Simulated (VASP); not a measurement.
# GaN (Cm) in VASP: a series of runs, part 3 of 4

VASP 6.6.1. The steps go on from the part before.

## (4) Single point, r2SCAN

Input file POSCAR:

```
GaN
1.0
    2.2535006075     -2.2535006075      0.0000000000
    2.2535006075      0.0000000000     -2.2535006075
    9.3894356312      8.8262858294      8.8262858294
Ga N
6 6
Direct
    0.6614631933      0.6614631933      0.0624666667
   -0.0746201400     -0.0746201400      0.8958000000
    0.3142465267      0.3142465267      0.2291333333
    0.6198131933      0.6198131933      0.5624666667
   -0.0329701400     -0.0329701400      0.3958000000
    0.2725965267      0.2725965267      0.7291333333
    0.6302256933      0.6302256933      0.4374666667
    0.9774423600      0.9774423600      0.2708000000
    0.2830090267      0.2830090267      0.6041333333
    0.5885756933      0.5885756933      0.9374666667
   -0.0642076400     -0.0642076400      0.7708000000
    0.3246590267      0.3246590267      0.1041333333
```

Input file INCAR.step1:

```
SYSTEM = GaN
PREC = Accurate
ENCUT = 520
ISMEAR = 0
SIGMA = 0.05
LREAL = .False.
LASPH = .True.
NELM = 100
NBANDS = 66
GGA = PE
ALGO = Normal
EDIFF = 1E-4
LWAVE = .True.
LCHARG = .False.
```

Input file INCAR.step2:

```
SYSTEM = GaN
PREC = Accurate
ENCUT = 520
EDIFF = 1E-6
ISMEAR = 0
SIGMA = 0.05
LREAL = .False.
LASPH = .True.
NELM = 100
ALGO = Normal
ISIF = 2
LWAVE = .False.
LCHARG = .False.
METAGGA = R2SCAN
LMIXTAU = .True.
NBANDS = 66
ISTART = 1
```

Input file KPOINTS:

```
Automatic mesh
0
Gamma
  10 10 2
  0 0 0
```

Potentials or basis: VASP PAW PBE potentials, release 64 (Ga_d, N).

On the command line:

```bash
$ cat potpaw_PBE.64/Ga_d/POTCAR potpaw_PBE.64/N/POTCAR > POTCAR
$ cp INCAR.step1 INCAR
$ mpirun -np 1 vasp_std > vasp.out
$ cp INCAR.step2 INCAR
$ mpirun -np 1 vasp_std > vasp.out
```

OUTCAR:

```text
SYSTEM = GaN
   PREC = Accurate
   ENCUT = 520
   EDIFF = 1E-6
   ISMEAR = 0
   LREAL = .False.
   LASPH = .True.
   NELM = 100
   ISIF = 2
   METAGGA = R2SCAN
   ISTART = 1

 ion  position               nearest neighbor table
   1  0.661  0.661  0.062-  12 1.95  12 1.95  12 1.95  10 2.01
   2  0.925  0.925  0.896-  11 1.95  10 1.95  10 1.95  10 1.95
   3  0.314  0.314  0.229-  12 1.95   8 1.95   8 1.95   8 1.95
   4  0.620  0.620  0.562-   9 1.95   9 1.95   9 1.95   7 1.95
   5  0.967  0.967  0.396-   8 1.95   7 1.95   7 1.95   7 1.95
   6  0.273  0.273  0.729-   9 1.95  11 1.95  11 1.95  11 1.95
   7  0.630  0.630  0.437-   4 1.95   5 1.95   5 1.95   5 1.95
   8  0.977  0.977  0.271-   5 1.95   3 1.95   3 1.95   3 1.95
   9  0.283  0.283  0.604-   4 1.95   4 1.95   4 1.95   6 1.95
  10  0.589  0.589  0.937-   2 1.95   2 1.95   2 1.95   1 2.01
  11  0.936  0.936  0.771-   2 1.95   6 1.95   6 1.95   6 1.95
  12  0.325  0.325  0.104-   1 1.95   1 1.95   1 1.95   3 1.95

  LATTYP: Found a base centered monoclinic cell.
[... 210 lines left out ...]
 Fermi energy:         5.4028934286

 k-point     1 :       0.0000    0.0000    0.0000
  band No.  band energies     occupation
      1     -11.7133      2.00000
      2     -11.4382      2.00000
      3     -11.3948      2.00000
      4     -10.9299      2.00000
      5     -10.8821      2.00000
      6     -10.7007      2.00000
[... 1645 lines left out ...]
     65      13.8978      0.00000
     66      14.1313      0.00000

 [... further k-points ...]
[... 5 lines left out ...]
  --------------------------------------------------------------------------------------
  -------------------------------------------------------------------------------------
  Total       -2.4457240      0.7410967      0.7410967     -0.6384439      1.5966873     -0.6384606
  in kB      -28.5340710      8.6463170      8.6463170     -7.4486756     18.6284260     -7.4488706
  external PRESSURE =      -3.7471456 kB  Pullay stress =       0.0000000 kB

 VOLUME and BASIS-vectors are now :
 -----------------------------------------------------------------------------
  energy-cutoff  :      520.00
  volume of cell :      137.33
      direct lattice vectors                 reciprocal lattice vectors
     2.253500607 -2.253500607  0.000000000     0.144837621 -0.298916420  0.144837621
     2.253500607  0.000000000 -2.253500607     0.144837621  0.144837621 -0.298916420
     9.389435631  8.826285829  8.826285829     0.036979503  0.036979503  0.036979503

 POSITION                                       TOTAL-FORCE (eV/Angst)
 -----------------------------------------------------------------------------------
      3.56774     -0.93926     -0.93926        -0.701963      0.115830      0.115830
     12.58174      5.82124      5.82124         0.035359     -0.124627     -0.124627
      3.56774      1.31424      1.31424        -0.017189      0.043499      0.043499
      8.07474      3.56774      3.56774         0.010788      0.008500      0.008500
      8.07474      1.31424      1.31424         0.009930      0.012371      0.012371
      8.07474      5.82124      5.82124        -0.000408      0.020558      0.020558
      6.94799      2.44099      2.44099        -0.013485     -0.012450     -0.012450
      6.94799      0.18749      0.18749        -0.029164     -0.000700     -0.000700
      6.94799      4.69449      4.69449        -0.009903     -0.014644     -0.014644
     11.45499      6.94799      6.94799         0.846164     -0.149667     -0.149667
     11.45499      4.69449      4.69449         0.030295     -0.044671     -0.044671
      2.44099      0.18749      0.18749        -0.160424      0.145999      0.145999
 -----------------------------------------------------------------------------------
    total drift:                               -0.068697     -0.082095     -0.082095

  FREE ENERGIE OF THE ION-ELECTRON SYSTEM (eV)
  ---------------------------------------------------
  free  energy   TOTEN  =      -131.1644776730 eV

  energy  without entropy=     -131.1644776730  energy(sigma->0) =     -131.16447767
```

OUTCAR.step1:

```text
SYSTEM = GaN
   PREC = Accurate
   ENCUT = 520
   ISMEAR = 0
   LREAL = .False.
   LASPH = .True.
   NELM = 100
[... 1918 lines left out ...]
     11.45499      6.94799      6.94799         0.771544     -0.125219     -0.125219
     11.45499      4.69449      4.69449         0.026516     -0.048725     -0.048725
      2.44099      0.18749      0.18749        -0.154426      0.130270      0.130270
 -----------------------------------------------------------------------------------
    total drift:                                0.000985     -0.000913     -0.000913

  FREE ENERGIE OF THE ION-ELECTRON SYSTEM (eV)
  ---------------------------------------------------
  free  energy   TOTEN  =       -72.6575310708 eV

  energy  without entropy=      -72.6575310708  energy(sigma->0) =      -72.65753107
```

OSZICAR.step1:

```text
N       E                     dE             d eps       ncg     rms          rms(c)
DAV:   1     0.141167880953E+04    0.14117E+04   -0.46390E+04  9138   0.306E+03
DAV:   2     0.253769018680E+03   -0.11579E+04   -0.10975E+04  8232   0.828E+02
DAV:   3    -0.519374426806E+02   -0.30571E+03   -0.29139E+03  9874   0.261E+02
DAV:   4    -0.826697536639E+02   -0.30732E+02   -0.30220E+02  9722   0.857E+01
DAV:   5    -0.846187544032E+02   -0.19490E+01   -0.19416E+01 11460   0.224E+01    0.188E+01
DAV:   6    -0.721325118862E+02    0.12486E+02   -0.41175E+01 14540   0.577E+01    0.508E+00
DAV:   7    -0.727241198160E+02   -0.59161E+00   -0.74507E+00  9520   0.123E+01    0.475E+00
DAV:   8    -0.726689700145E+02    0.55150E-01   -0.49004E-01 12256   0.827E+00    0.176E+00
DAV:   9    -0.726559958638E+02    0.12974E-01   -0.12752E-01 11624   0.442E+00    0.557E-01
DAV:  10    -0.726571751412E+02   -0.11793E-02   -0.22360E-02 10348   0.157E+00    0.302E-01
DAV:  11    -0.726573053457E+02   -0.13020E-03   -0.53143E-03 12068   0.135E+00    0.496E-02
DAV:  12    -0.726574896612E+02   -0.18432E-03   -0.17229E-03 10122   0.534E-01    0.751E-02
DAV:  13    -0.726575310708E+02   -0.41410E-04   -0.55547E-04  8424   0.168E-01
   1 F= -.72657531E+02 E0= -.72657531E+02  d E =-.161884E-12
```

It took 40 min on 1 thread of Intel Xeon 8259CL, shared host; peak memory 0.53 GiB.

What came out:

| Quantity | Value |
| --- | --- |
| Free energy | -131.1645 eV |
| Pressure | -0.4 GPa |
| Largest force | 0.872 eV/Å |
| Band gap on the k mesh | 1.95 eV |

Forces in eV/Å, atoms in the order of the input:
```
Ga  -0.702  0.116  0.116
Ga   0.035 -0.125 -0.125
Ga  -0.017  0.043  0.043
Ga   0.011  0.009  0.009
Ga   0.010  0.012  0.012
Ga   0.000  0.021  0.021
N   -0.013 -0.012 -0.012
N   -0.029 -0.001 -0.001
N   -0.010 -0.015 -0.015
N    0.846 -0.150 -0.150
N    0.030 -0.045 -0.045
N   -0.160  0.146  0.146
```

Levels at points of the mesh, in eV from the valence-band top:
| k point | band 52 | band 53 | band 54 | band 55 | band 56 | band 57 |
| --- | --- | --- | --- | --- | --- | --- |
| (0.00, 0.00, 0.00) | -0.18 | -0.14 | 0.00 | 1.95 | 3.56 | 3.64 |
| (0.50, 0.00, 0.00) | -1.60 | -1.20 | -0.91 | 3.56 | 4.74 | 4.81 |
| (0.50, 0.50, 0.00) | -1.61 | -1.22 | -1.12 | 3.69 | 4.62 | 4.82 |
| (0.00, 0.00, 0.50) | -0.22 | -0.18 | -0.16 | 2.56 | 2.66 | 4.35 |
| (0.50, 0.00, 0.50) | -1.51 | -1.25 | -1.10 | 3.88 | 4.00 | 5.33 |
| (0.50, 0.50, 0.50) | -1.54 | -1.30 | -1.24 | 4.00 | 4.04 | 5.11 |

Caveat: the PAW data sets were made with another functional, which shifts forces and pressure a little.

(Part 3 of 4 ends here.)
